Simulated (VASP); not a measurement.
# In (C2/c) in VASP: single point with PBEsol

Aim: the single point of In with PBEsol.

Everything below comes from runs of VASP 6.6.1. Logs are shortened: lines on timing, memory, paths and dates and some standing lists are left out, and cuts for length are marked.

## Step 1: The cell of the first run

The structure is monoclinic, space group C2/c (No. 15). The conventional cell has a = 3.155 Å, b = 10.847 Å, c = 3.346 Å, α = 90.00°, β = 116.53°, γ = 90.00°. In (site symmetry 2) has 14 In at 3.15 to 3.93 Å within 4.2 Å.

## Step 2: Single point, PBEsol

Contents of INCAR:

```
ALGO = Normal ; EDIFF = 1E-6
ENCUT = 520 ; GGA = PS
ISIF = 2 ; ISMEAR = -1
KPAR = 4 ; LASPH = True
LCHARG = False ; LREAL = False
LWAVE = False ; NBANDS = 20
NELM = 100 ; PREC = Accurate
SIGMA = 0.1
```

Contents of KPOINTS:

```
k-points
0
Gamma
  19 19 17
```

Contents of POSCAR:

```
In
1.0
   -3.8478625909      3.8218635285      1.5772157236
    3.8218635285     -3.8478625909      1.5772157236
    2.1303547008      2.1303547008     -1.6248330540
In
2
Direct
    0.9993221845      0.0006778155      1.0000000000
    0.7506778155      0.2493221845      0.5000000000
```

Potentials or basis: VASP PAW PBE potentials, release 64 (In_d).

The run is started by

```console
cat potpaw_PBE.64/In_d/POTCAR > POTCAR
mpirun -np 4 vasp_std > vasp.out
```

OUTCAR:

```text
EDIFF = 1E-6
   ENCUT = 520
   GGA = PS
   ISIF = 2
   ISMEAR = -1
   LASPH = True
   LREAL = False
   NELM = 100
   PREC = Accurate

 ion  position               nearest neighbor table
   1  0.999  0.001  0.000-   2 3.19   2 3.19   2 3.20   2 3.20   2 3.86   2 3.86   2 3.93   2 3.93

   2  0.751  0.249  0.500-   1 3.19   1 3.19   1 3.20   1 3.20   1 3.86   1 3.86   1 3.93   1 3.93

  Warning from LATTYP: Got some problem with cell dimensions!
  Tried to take original basis but could not verify dimensions!
  LATTYP: Found a base centered monoclinic cell.
 ALAT       =     3.1546457262
 B/A-ratio  =     3.4383038982
 C/A-ratio  =     1.0606854278
 COS(beta)  =    -0.4467332876

  Lattice vectors:

 A1 = (   3.8478625909,  -3.8218635285,  -1.5772157236)
 A2 = (  -3.8218635285,   3.8478625909,  -1.5772157236)
 A3 = (   2.1043556384,   2.1043556384,   1.5295983932)

Analysis of symmetry for initial positions (statically):
=====================================================================
 Subroutine PRICEL returns:
 Original cell was already a primitive cell.

 Routine SETGRP: Setting up the symmetry group for a
 base centered monoclinic supercell.

 Subroutine GETGRP returns: Found  4 space group operations
 (whereof  2 operations were pure point group operations)
 out of a pool of  4 trial point group operations.

The static configuration has the point symmetry C_2 .
 The point group associated with its full space group is C_2h.

Analysis of symmetry for dynamics (positions and initial velocities):
=====================================================================
 Subroutine PRICEL returns:
 Original cell was already a primitive cell.

 Routine SETGRP: Setting up the symmetry group for a
 base centered monoclinic supercell.

 Subroutine GETGRP returns: Found  4 space group operations
 (whereof  2 operations were pure point group operations)
 out of a pool of  4 trial point group operations.

The dynamic configuration has the point symmetry C_2 .
 The point group associated with its full space group is C_2h.

 Subroutine INISYM returns: Found  4 space group operations
 (whereof  2 operations are pure point group operations),
 and found     1 'primitive' translations

----------------------------------------------------------------------------------------

                                     Primitive cell

  volume of cell :      51.2170

[... 84 lines left out ...]
   LSORBIT =      F    spin-orbit coupling
   LASPH  =      T    aspherical Exc in radial PAW
   ENCUT  =  520.0 eV  38.22 Ry    6.18 a.u.  10.50 10.50  6.36*2*pi/ulx,y,z
   NELM   =    100;   NELMIN=  2; NELMDL= -5     # of ELM steps
   EDIFF  = 0.1E-05   stopping-criterion for ELM
   LREAL  =      F    real-space projection
   EDIFFG = 0.1E-04   stopping-criterion for IOM
   NSW    =      0    number of steps for IOM
   IBRION =     -1    ionic relax: 0-MD 1-quasi-New 2-CG
   NFREE  =      0    steps in history (QN), initial steepest desc. (CG)
   ISIF   =      2    stress and relaxation
   ISYM   =      2    0-nonsym 1-usesym 2-fastsym
   POTIM  = 0.5000    time-step for ionic-motion
   TEBEG  =    0.0;   TEEND  =   0.0 temperature during run
   PSTRESS=    0.0 pullay stress
   NELECT =      26.0000    total number of electrons
   NUPDOWN=      -1.0000    fix difference up-down
   EMIN   =  10.00;   EMAX   =-10.00  energy-range for DOS
   EFERMI =   0.00;   METHOD = LEGACY
   ISMEAR =    -1;   SIGMA  =   0.10  broadening in eV -4-tet -1-fermi 0-gaus
   EFERMI_NEDOS =   21; number of points for ismear=-14 and -15
   IALGO  =     38    algorithm
   IMIX   =      4    mixing-type and parameters
     AMIX     =   0.40;   BMIX     =  1.00
     AMIX_MAG =   1.60;   BMIX_MAG =  1.00
  volume/ion in A,a.u.               =      25.61       172.81
  Fermi-wavevector in a.u.,A,eV,Ry     =   1.305954  2.467895 23.204953  1.705516
  Thomas-Fermi vector in A             =   2.436789
   LORBIT       =      0    0 simple, 1 ext, 2 COOP (PROOUT), +10 PAW based schemes
   GGA     = PS    functional components
   LHFCALC =     F    Hartree Fock is set to
   AEXX    =    0.0000 exact exchange contribution
   IVDW    =     0    specifies the selected vdW correction
   LEPSILON=     F    determine dielectric tensor
   LRPA    =     F    only Hartree local field effects (RPA)
 non-spin polarized calculation
  energy-cutoff  :      520.00
  volume of cell :       51.22
 maximum number of plane-waves:      1401
 NGX is ok and might be reduce to    42

 number of electron      25.9999999 magnetization

 Free energy of the ion-electron system (eV)
  ---------------------------------------------------
  ext. energy  EPLUGINS =         0.00000000
  ---------------------------------------------------
  free energy    TOTEN  =        -5.97003780 eV

  energy without entropy =       -5.94019192  energy(sigma->0) =       -5.95511486

 E-fermi :   7.5578     XC(G=0): -10.5037

 val. band max:        7.5576995987   @ k =   0.4211   0.2105   0.0588
 cond. band min:       7.5596076196   @ k =  -0.0526   0.4211   0.2941
 fundamental gap:      0.0019080209
 Fermi energy:         7.5577905840

 k-point     1 :       0.0000    0.0000    0.0000
  band No.  band energies     occupation
      1      -7.1138      2.00000
      2      -7.0745      2.00000
      3      -7.0368      2.00000
      4      -6.9529      2.00000
      5      -6.9253      2.00000
      6      -6.8575      2.00000
[... 541 lines left out ...]
     19      17.6558      0.00000
     20      18.0194      0.00000

 [... further k-points ...]

------------------------ aborting loop because EDIFF is reached ----------------------------------------

  FORCE on cell =-STRESS in cart. coord.  units (eV):
  Direction    XX          YY          ZZ          XY          YZ          ZX
  --------------------------------------------------------------------------------------
  -------------------------------------------------------------------------------------
  Total       -0.0068106     -0.0068106      0.0456821     -0.0832984      0.0354341      0.0354342
  in kB       -0.2130506     -0.2130506      1.4290346     -2.6057518      1.1084550      1.1084570
  external PRESSURE =       0.3343111 kB  Pullay stress =       0.0000000 kB

 VOLUME and BASIS-vectors are now :
 -----------------------------------------------------------------------------
  energy-cutoff  :      520.00
  volume of cell :       51.22
      direct lattice vectors                 reciprocal lattice vectors
    -3.847862591  3.821863529  1.577215724     0.056467682  0.186850434  0.319019785
     3.821863529 -3.847862591  1.577215724     0.186850434  0.056467682  0.319019785
     2.130354701  2.130354701 -1.624833054     0.236187439  0.236187439  0.003893349

 POSITION                                       TOTAL-FORCE (eV/Angst)
 -----------------------------------------------------------------------------------
     -3.84266      3.81666      1.57722        -0.009377      0.009377      0.000000
     -0.87045      2.97481      0.76480         0.009377     -0.009377     -0.000000
 -----------------------------------------------------------------------------------
    total drift:                                0.000000      0.000000     -0.000000

  FREE ENERGIE OF THE ION-ELECTRON SYSTEM (eV)
  ---------------------------------------------------
  free  energy   TOTEN  =        -5.9700377999 eV

  energy  without entropy=       -5.9401919249  energy(sigma->0) =       -5.95511486
```

It took 14 min on 4 MPI ranks of Oxide Virtual Turin-like, shared host; peak memory 1.2 GiB.

What came out:

```yaml
Free_energy: -5.9700 eV
Pressure: 0.0 GPa
Largest_force: 0.013 eV/Å
Band_gap_on_the_k_mesh: zero (bands 13 and 14 overlap by 7.02 eV)
```

Forces on the atoms (eV/Å):
```
In  -0.009  0.009  0.000
In   0.009 -0.009  0.000
```

Caveat: the PAW data sets were made with another functional, which shifts forces and pressure a little; spin-orbit coupling is left out, which moves the levels of the heavy elements.
